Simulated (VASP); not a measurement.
# Sn in VASP: notebook

The runs below take Sn through single point, with LDA.

Program: VASP 6.6.1. These are calculated values, not measurements. Logs are shortened: lines on timing, memory, paths and dates and some standing lists are left out, and cuts for length are marked.

## 1. The cell of the first run

Symmetry: Im-3m, No. 229, cubic system. The conventional cell has a = 3.789 Å, b = 3.789 Å, c = 3.789 Å, α = 90.00°, β = 90.00°, γ = 90.00°. Sn (site symmetry m-3m) has 14 Sn at 3.28 to 3.79 Å within 4.3 Å.

This isn't the form of Sn at room conditions, which is tetragonal (white tin).

## 2. Single point, LDA

The input, INCAR:

```
PREC = Accurate ; ENCUT = 500
EDIFF = 1E-6 ; ISMEAR = -1
SIGMA = 0.1 ; LREAL = False
LASPH = True ; NELM = 120
ALGO = Normal ; ISIF = 2
LWAVE = False ; LCHARG = False
GGA = CA ; NBANDS = 13
GGA_COMPAT = False
```

The input, KPOINTS:

```
Automatic mesh
0
Gamma
  12 12 12
```

The input, POSCAR:

```
Sn
1.0
   -1.8946520000      1.8946520000      1.8946520000
    1.8946520000     -1.8946520000      1.8946520000
    1.8946520000      1.8946520000     -1.8946520000
Sn
1
Direct
    0.0000000000      0.0000000000      0.0000000000
```

Potentials or basis: VASP PAW LDA potentials, release 64 (Sn_d).

The run is started by

```console
> cat potpaw_LDA.64/Sn_d/POTCAR > POTCAR
> mpirun -np 1 vasp_std > vasp.out
```

OUTCAR:

```text
PREC = Accurate
   ENCUT = 500
   EDIFF = 1E-6
   ISMEAR = -1
   LREAL = False
   LASPH = True
   NELM = 120
   ISIF = 2
   GGA = CA

 ion  position               nearest neighbor table
   1  0.000  0.000  0.000-

  LATTYP: Found a body centered cubic cell.
 ALAT       =     3.7893040000

  Lattice vectors:

 A1 = (  -1.8946520000,   1.8946520000,   1.8946520000)
 A2 = (   1.8946520000,  -1.8946520000,   1.8946520000)
 A3 = (   1.8946520000,   1.8946520000,  -1.8946520000)

Analysis of symmetry for initial positions (statically):
=====================================================================
 Subroutine PRICEL returns:
 Original cell was already a primitive cell.

 Routine SETGRP: Setting up the symmetry group for a
 body centered cubic supercell.

 Subroutine GETGRP returns: Found 48 space group operations
 (whereof 48 operations were pure point group operations)
 out of a pool of 48 trial point group operations.

The static configuration has the point symmetry O_h .

Analysis of symmetry for dynamics (positions and initial velocities):
=====================================================================
 Subroutine PRICEL returns:
 Original cell was already a primitive cell.

 Routine SETGRP: Setting up the symmetry group for a
 body centered cubic supercell.

 Subroutine GETGRP returns: Found 48 space group operations
 (whereof 48 operations were pure point group operations)
 out of a pool of 48 trial point group operations.

The dynamic configuration has the point symmetry O_h .

 Subroutine INISYM returns: Found 48 space group operations
 (whereof 48 operations are pure point group operations),
 and found     1 'primitive' translations

----------------------------------------------------------------------------------------

                                     Primitive cell

  volume of cell :      27.2050

  direct lattice vectors                    reciprocal lattice vectors
    -1.894652000  1.894652000  1.894652000     0.000000000  0.263900706  0.263900706
     1.894652000 -1.894652000  1.894652000     0.263900706  0.000000000  0.263900706
     1.894652000  1.894652000 -1.894652000     0.263900706  0.263900706  0.000000000

  length of vectors
     3.281633527  3.281633527  3.281633527     0.373211957  0.373211957  0.373211957

  position of ions in fractional coordinates (direct lattice)
     0.000000000  0.000000000  0.000000000

  ion indices of the primitive-cell ions
   primitive index   ion index
                 1           1

----------------------------------------------------------------------------------------

 KPOINTS: Automatic mesh

Automatic generation of k-mesh.
 Grid dimensions read from file:
 generate k-points for:   12   12   12

 Generating k-lattice:

  Cartesian coordinates                     Fractional coordinates (reciprocal lattice)
     0.000000000  0.021991725  0.021991725     0.083333333  0.000000000  0.000000000
     0.021991725  0.000000000  0.021991725     0.000000000  0.083333333  0.000000000
     0.021991725  0.021991725  0.000000000     0.000000000  0.000000000  0.083333333

  Length of vectors
     0.031100996  0.031100996  0.031100996

  Shift w.r.t. Gamma in fractional coordinates (k-lattice)
     0.000000000  0.000000000  0.000000000

 Subroutine IBZKPT returns following result:
 ===========================================

 Found     72 irreducible k-points:

 Following reciprocal coordinates:
            Coordinates               Weight
  0.000000  0.000000  0.000000      1.000000
  0.083333  0.000000  0.000000     12.000000
  0.166667  0.000000  0.000000     12.000000
  0.250000  0.000000  0.000000     12.000000
  0.333333  0.000000  0.000000     12.000000
  0.416667  0.000000  0.000000     12.000000
[... 16 lines left out ...]
  0.333333  0.083333  0.083333     24.000000
  0.416667  0.083333  0.083333     12.000000
 [... further k-points ...]
   k-points           NKPTS =     72   k-points in BZ     NKDIM =     72   number of bands    NBANDS=     13
   number of dos      NEDOS =    301   number of ions     NIONS =      1
   total plane-waves  NPLWV =  13824
   dimension x,y,z NGX =    24 NGY =   24 NGZ =   24
   dimension x,y,z NGXF=    48 NGYF=   48 NGZF=   48
   ions per type =               1
   NGX,Y,Z   is equivalent  to a cutoff of  12.16, 12.16, 12.16 a.u.
   NGXF,Y,Z  is equivalent  to a cutoff of  24.32, 24.32, 24.32 a.u.
 SYSTEM =  unknown system
   PREC   = accura    normal or accurate (medium, high low for compatibility)
   ISTART =      0    job   : 0-new  1-cont  2-samecut
   ICHARG =      2    charge: 1-file 2-atom 10-const
   ISPIN  =      1    spin polarized calculation?
   LNONCOLLINEAR =      F non collinear calculations
   LSORBIT =      F    spin-orbit coupling
   LASPH  =      T    aspherical Exc in radial PAW
   ENCUT  =  500.0 eV  36.75 Ry    6.06 a.u.   5.98  5.98  5.98*2*pi/ulx,y,z
   NELM   =    120;   NELMIN=  2; NELMDL= -5     # of ELM steps
   EDIFF  = 0.1E-05   stopping-criterion for ELM
   LREAL  =      F    real-space projection
   EDIFFG = 0.1E-04   stopping-criterion for IOM
   NSW    =      0    number of steps for IOM
   IBRION =     -1    ionic relax: 0-MD 1-quasi-New 2-CG
   NFREE  =      0    steps in history (QN), initial steepest desc. (CG)
   ISIF   =      2    stress and relaxation
   ISYM   =      2    0-nonsym 1-usesym 2-fastsym
   POTIM  = 0.5000    time-step for ionic-motion
   TEBEG  =    0.0;   TEEND  =   0.0 temperature during run
   PSTRESS=    0.0 pullay stress
   NELECT =      14.0000    total number of electrons
   NUPDOWN=      -1.0000    fix difference up-down
   EMIN   =  10.00;   EMAX   =-10.00  energy-range for DOS
   EFERMI =   0.00;   METHOD = LEGACY
   ISMEAR =    -1;   SIGMA  =   0.10  broadening in eV -4-tet -1-fermi 0-gaus
   EFERMI_NEDOS =   21; number of points for ismear=-14 and -15
   IALGO  =     38    algorithm
   IMIX   =      4    mixing-type and parameters
     AMIX     =   0.40;   BMIX     =  1.00
     AMIX_MAG =   1.60;   BMIX_MAG =  1.00
  volume/ion in A,a.u.               =      27.20       183.59
  Fermi-wavevector in a.u.,A,eV,Ry     =   1.311902  2.479135 23.416808  1.721087
  Thomas-Fermi vector in A             =   2.442331
   LORBIT       =      0    0 simple, 1 ext, 2 COOP (PROOUT), +10 PAW based schemes
   GGA     = CA    functional components
   LHFCALC =     F    Hartree Fock is set to
   AEXX    =    0.0000 exact exchange contribution
   IVDW    =     0    specifies the selected vdW correction
   LEPSILON=     F    determine dielectric tensor
   LRPA    =     F    only Hartree local field effects (RPA)
 non-spin polarized calculation
  energy-cutoff  :      500.00
  volume of cell :       27.20
 maximum number of plane-waves:       712
   NGX = 11   NGY = 11   NGZ = 11

 number of electron      13.9999996 magnetization

 Free energy of the ion-electron system (eV)
  ---------------------------------------------------
  ext. energy  EPLUGINS =         0.00000000
  ---------------------------------------------------
  free energy    TOTEN  =        -4.43285092 eV

  energy without entropy =       -4.41368222  energy(sigma->0) =       -4.42326657

 E-fermi :   7.8332     XC(G=0): -10.6010

 val. band max:        7.7939566300   @ k =   0.2500   0.1667   0.1667
 cond. band min:       7.9025779710   @ k =  -0.3333   0.3333   0.2500
 fundamental gap:      0.1086213411
 Fermi energy:         7.8331756527

 k-point     1 :       0.0000    0.0000    0.0000
  band No.  band energies     occupation
      1     -13.6536      2.00000
      2     -13.6536      2.00000
      3     -13.6536      2.00000
      4     -13.5128      2.00000
      5     -13.5128      2.00000
      6      -3.2923      2.00000
      7      15.6242      0.00000
      8      15.6242      0.00000
      9      15.6242      0.00000
     10      20.0140      0.00000
     11      20.0140      0.00000
     12      20.0140      0.00000
     13      20.5953      0.00000

 k-point     2 :       0.0833    0.0000    0.0000
  band No.  band energies     occupation
      1     -13.6567      2.00000
      2     -13.6490      2.00000
      3     -13.6389      2.00000
      4     -13.5163      2.00000
      5     -13.5133      2.00000
      6      -3.1414      2.00000
      7      14.3926      0.00000
      8      15.0665      0.00000
      9      15.4354      0.00000
     10      18.6669      0.00000
     11      18.9835      0.00000
     12      19.7237      0.00000
     13      21.2468      0.00000

 k-point     3 :       0.1667    0.0000    0.0000
  band No.  band energies     occupation
      1     -13.6651      2.00000
      2     -13.6381      2.00000
      3     -13.5984      2.00000
      4     -13.5246      2.00000
      5     -13.5144      2.00000
      6      -2.6882      2.00000
      7      11.9069      0.00000
      8      13.9692      0.00000
      9      14.9204      0.00000
     10      17.5716      0.00000
     11      17.9569      0.00000
     12      19.6821      0.00000
     13      21.6507      0.00000

 k-point     4 :       0.2500    0.0000    0.0000
  band No.  band energies     occupation
      1     -13.6766      2.00000
      2     -13.6286      2.00000
      3     -13.5425      2.00000
      4     -13.5314      2.00000
      5     -13.5160      2.00000
      6      -1.9336      2.00000
      7       9.2717      0.00000
      8      12.8966      0.00000
      9      14.2744      0.00000
     10      16.7836      0.00000
     11      17.1632      0.00000
     12      20.1771      0.00000
     13      22.1336      0.00000

 k-point     5 :       0.3333    0.0000    0.0000
  band No.  band energies     occupation
      1     -13.6881      2.00000
      2     -13.6280      2.00000
      3     -13.5302      2.00000
      4     -13.5174      2.00000
      5     -13.4859      2.00000
      6      -0.8882      2.00000
      7       6.8034      1.99993
      8      12.0522      0.00000
      9      13.7057      0.00000
     10      16.2424      0.00000
     11      16.6019      0.00000
     12      21.0668      0.00000
     13      22.7474      0.00000
[... 257 lines left out ...]
 k-point    22 :       0.2500    0.0833    0.0833
  band No.  band energies     occupation
      1     -13.6771      2.00000
      2     -13.6303      2.00000
      3     -13.5289      2.00000
      4     -13.5186      2.00000
      5     -13.4861      2.00000
      6      -0.5957      2.00000
      7       6.9581      1.99968
      8      10.4035      0.00000
      9      11.6784      0.00000
     10      18.5376      0.00000
     11      18.9982      0.00000
     12      21.4970      0.00000
     13      22.9784      0.00000

 k-point    23 :       0.3333    0.0833    0.0833
  band No.  band energies     occupation
      1     -13.6840      2.00000
      2     -13.6245      2.00000
      3     -13.5237      2.00000
      4     -13.5186      2.00000
      5     -13.4611      2.00000
      6       0.6567      2.00000
      7       4.9224      2.00000
      8       9.8140      0.00000
      9      11.2805      0.00000
     10      18.2486      0.00000
     11      18.7567      0.00000
     12      22.5231      0.00000
     13      23.6859      0.00000

 k-point    24 :       0.4167    0.0833    0.0833
  band No.  band energies     occupation
      1     -13.6865      2.00000
      2     -13.6235      2.00000
      3     -13.5203      2.00000
      4     -13.5186      2.00000
      5     -13.4523      2.00000
      6       1.5508      2.00000
      7       3.7578      2.00000
      8       9.6218      0.00000
      9      11.1458      0.00000
     10      18.1461      0.00000
     11      18.6620      0.00000
     12      23.1620      0.00000
     13      24.0908      0.00000

 [... further k-points ...]

------------------------ aborting loop because EDIFF is reached ----------------------------------------

  FORCE on cell =-STRESS in cart. coord.  units (eV):
  Direction    XX          YY          ZZ          XY          YZ          ZX
  --------------------------------------------------------------------------------------
  -------------------------------------------------------------------------------------
  Total       -0.5875177     -0.5875177     -0.5875177     -0.0000000     -0.0000000     -0.0000000
  in kB      -34.6005623    -34.6005623    -34.6005623     -0.0000000     -0.0000000     -0.0000000
  external PRESSURE =     -34.6005623 kB  Pullay stress =       0.0000000 kB

 VOLUME and BASIS-vectors are now :
 -----------------------------------------------------------------------------
  energy-cutoff  :      500.00
  volume of cell :       27.20
      direct lattice vectors                 reciprocal lattice vectors
    -1.894652000  1.894652000  1.894652000     0.000000000  0.263900706  0.263900706
     1.894652000 -1.894652000  1.894652000     0.263900706  0.000000000  0.263900706
     1.894652000  1.894652000 -1.894652000     0.263900706  0.263900706  0.000000000

 POSITION                                       TOTAL-FORCE (eV/Angst)
 -----------------------------------------------------------------------------------
      0.00000      0.00000      0.00000         0.000000      0.000000      0.000000
 -----------------------------------------------------------------------------------
    total drift:                                0.000000      0.000000      0.000000

  FREE ENERGIE OF THE ION-ELECTRON SYSTEM (eV)
  ---------------------------------------------------
  free  energy   TOTEN  =        -4.4328509179 eV

  energy  without entropy=       -4.4136822190  energy(sigma->0) =       -4.42326657
```

Wall time 9.9 s (1 thread of Intel Xeon 8481C, shared host); peak memory 0.14 GiB.

What came out:

- Free energy: -4.4329 eV
- Pressure: -3.5 GPa
- Band gap on the k mesh: zero (bands 7 and 8 overlap by 10.25 eV)

Caveat: the cell stands under tension; spin-orbit coupling is left out, which moves the levels of the heavy elements.

## 3. Single point, LDA

The input, INCAR:

```
  PREC = Accurate
  ENCUT = 500
  EDIFF = 1E-6
  ISMEAR = -1
  SIGMA = 0.1
  LREAL = False
  LASPH = True
  NELM = 120
  ALGO = Normal
  ISIF = 2
  LWAVE = False
  LCHARG = False
  GGA = CA
  NBANDS = 13
  GGA_COMPAT = False
```

KPOINTS is that of step 2.

The input, POSCAR:

```
Sn
1.0
   -1.8821868233      1.8821868233      1.9198305598
    1.8821868233     -1.8821868233      1.9198305598
    1.8821868233      1.8821868233     -1.9198305598
Sn
1
Direct
    0.0000000000      0.0000000000      0.0000000000
```

Potentials or basis: VASP PAW LDA potentials, release 64 (Sn_d).

The run is started by

```console
> cat potpaw_LDA.64/Sn_d/POTCAR > POTCAR
> mpirun -np 1 vasp_std > vasp.out
```

Wall time 22 s (1 thread of Intel Xeon 8481C, shared host); peak memory 0.16 GiB.

It converged, with:

```yaml
Free_energy: -4.4327 eV
Pressure: -3.4 GPa
Band_gap_on_the_k_mesh: zero (bands 7 and 8 overlap by 10.16 eV)
```

Stress tensor (GPa, compression positive):
```
-3.41  0.00  0.00
 0.00 -3.41  0.00
 0.00  0.00 -3.51
```

Levels at points of the mesh, in eV from the Fermi level:
| k point | band 3 | band 4 | band 5 | band 6 | band 7 | band 8 | band 9 | band 10 | band 11 | band 12 |
| --- | --- | --- | --- | --- | --- | --- | --- | --- | --- | --- |
| (0.00, 0.00, 0.00) | -21.48 | -21.35 | -21.34 | -11.13 | 7.72 | 7.82 | 7.82 | 12.02 | 12.28 | 12.28 |
| (0.50, 0.00, 0.00) | -21.36 | -21.35 | -21.26 | -6.55 | -4.43 | 3.59 | 5.48 | 8.09 | 8.43 | 14.64 |
| (0.50, 0.50, 0.00) | -21.35 | -21.35 | -21.26 | -6.42 | -4.38 | 3.35 | 5.14 | 7.80 | 8.12 | 15.28 |
| (0.50, 0.50, 0.50) | -21.28 | -21.28 | -21.28 | -2.66 | -0.76 | -0.40 | -0.40 | 3.85 | 4.02 | 18.18 |

Caveat: the cell stands under tension; spin-orbit coupling is left out, which moves the levels of the heavy elements.

## 4. Single point, LDA

The input, INCAR:

```
PREC = Accurate
ENCUT = 500
EDIFF = 1E-6
ISMEAR = -1
SIGMA = 0.1
LREAL = False
LASPH = True
NELM = 120
ALGO = Normal
ISIF = 2
LWAVE = False
LCHARG = False
GGA = CA
NBANDS = 13
GGA_COMPAT = False
```

KPOINTS is that of step 3.

The input, POSCAR:

```
Sn
1.0
   -1.9206093626      1.9206093626      1.8437849881
    1.9206093626     -1.9206093626      1.8437849881
    1.9206093626      1.9206093626     -1.8437849881
Sn
1
Direct
    0.0000000000      0.0000000000      0.0000000000
```

The run is started by

```console
> cat potpaw_LDA.64/Sn_d/POTCAR > POTCAR
> mpirun -np 1 vasp_std > vasp.out
```

Wall time 18 s (1 thread of Intel Xeon 8481C, shared host); peak memory 0.16 GiB.

Results (log left out):

- Free energy: -4.4338 eV
- Pressure: -3.3 GPa
- Band gap on the k mesh: zero (bands 7 and 8 overlap by 10.10 eV)

Stress tensor (GPa, compression positive):
```
-3.09  0.00  0.00
 0.00 -3.09  0.00
 0.00  0.00 -3.87
```

Levels at points of the mesh, in eV from the Fermi level:
```csv
k point,band 3,band 4,band 5,band 6,band 7,band 8,band 9,band 10,band 11,band 12
"(0.00, 0.00, 0.00)",-21.49,-21.36,-21.34,-11.13,7.67,7.67,7.97,12.05,12.05,12.22
"(0.50, 0.00, 0.00)",-21.36,-21.35,-21.26,-6.42,-4.38,3.35,5.13,7.79,8.10,14.90
"(0.50, 0.50, 0.00)",-21.37,-21.36,-21.27,-6.69,-4.49,3.85,5.83,8.41,8.78,14.18
"(0.50, 0.50, 0.50)",-21.29,-21.29,-21.28,-2.70,-0.77,-0.77,0.00,3.74,4.17,18.20
```

Caveat: the cell stands under tension; spin-orbit coupling is left out, which moves the levels of the heavy elements.

## 5. The runs side by side

```tsv
cell	gap on the mesh (eV)	pressure (GPa)
a = 3.282 Å, angles 109.5°, 1 atom	none	-3.5
a = 3.282 Å, angles 110.0, 110.0, 108.4°, 1 atom	none	-3.4
a = 3.283 Å, angles 108.4, 108.4, 111.7°, 1 atom	none	-3.3
```

Alike in all rows: task single point; level LDA; potentials or basis VASP PAW LDA potentials, release 64 (Sn_d); no spin polarisation; k mesh 12 × 12 × 12; cutoff (eV) 500; smearing fermi-dirac 0.1 eV.

Caveats: the cell stands under tension; spin-orbit coupling is left out, which moves the levels of the heavy elements.

Total energies depend on the potentials used, so only differences within one code and one set of settings carry meaning.

The gap in the log of VASP goes by the Fermi energy; the results here count the filled bands.